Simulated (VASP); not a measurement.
Set up this calculation in VASP 6.6.1, as the native input.

* Task: single point
* Functional: LDA
* Potentials or basis: VASP PAW LDA potentials, release 64 (Sn_d)
* Cutoff: 500 eV
* k mesh: 14 × 14 × 14
* Occupations: fermi-dirac, width 0.08 eV
* Spin: no spin polarisation
* Dipole correction: no
* Further INCAR settings: ALGO = Normal; EDIFF = 1e-06; NBANDS = 13

The structure of Sn lies in POSCAR:

```
Sn
1.0
   -1.6838738375      1.6838738375      1.6838738375
    1.6838738375     -1.6838738375      1.6838738375
    1.6838738375      1.6838738375     -1.6838738375
Sn
1
Direct
    0.0000000000      0.0000000000      0.0000000000
```

This isn't the form of Sn at room conditions, which is tetragonal (white tin).

The input as run:

INCAR

```
SYSTEM = Sn
ALGO     = Normal         ! electronic algorithm
EDIFF    = 1E-6           ! SCF threshold, eV
ENCUT    = 500            ! plane-wave cutoff, eV
GGA      = CA             ! functional
GGA_COMPAT= .FALSE.      
ISIF     = 2              ! what is computed and relaxed
ISMEAR   = -1             ! smearing method
LASPH    = .TRUE.         ! aspherical terms in the spheres
LCHARG   = .FALSE.        ! write CHGCAR
LREAL    = .FALSE.        ! projectors in reciprocal space
LWAVE    = .FALSE.        ! write WAVECAR
NBANDS   = 13             ! bands
NELM     = 120            ! most SCF steps
PREC     = Accurate       ! precision mode
SIGMA    = 0.08           ! smearing width, eV
```

KPOINTS

```
k-points
0
G
  14 14 14
  0 0 0
```

Potentials or basis: VASP PAW LDA potentials, release 64 (Sn_d).

Run with:

```bash
$ cat potpaw_LDA.64/Sn_d/POTCAR > POTCAR
$ mpirun -np 1 vasp_std > vasp.out
```

It gave:

```yaml
Pressure: 34.7 GPa
Band_gap_on_the_k_mesh: zero (bands 7 and 8 overlap by 15.38 eV)
```

Caveat: the cell stands under pressure; spin-orbit coupling is left out, which moves the levels of the heavy elements.

Run time: 14 s on 1 thread of Intel Xeon 8481C, with other jobs on the host, peak memory 0.14 GiB.
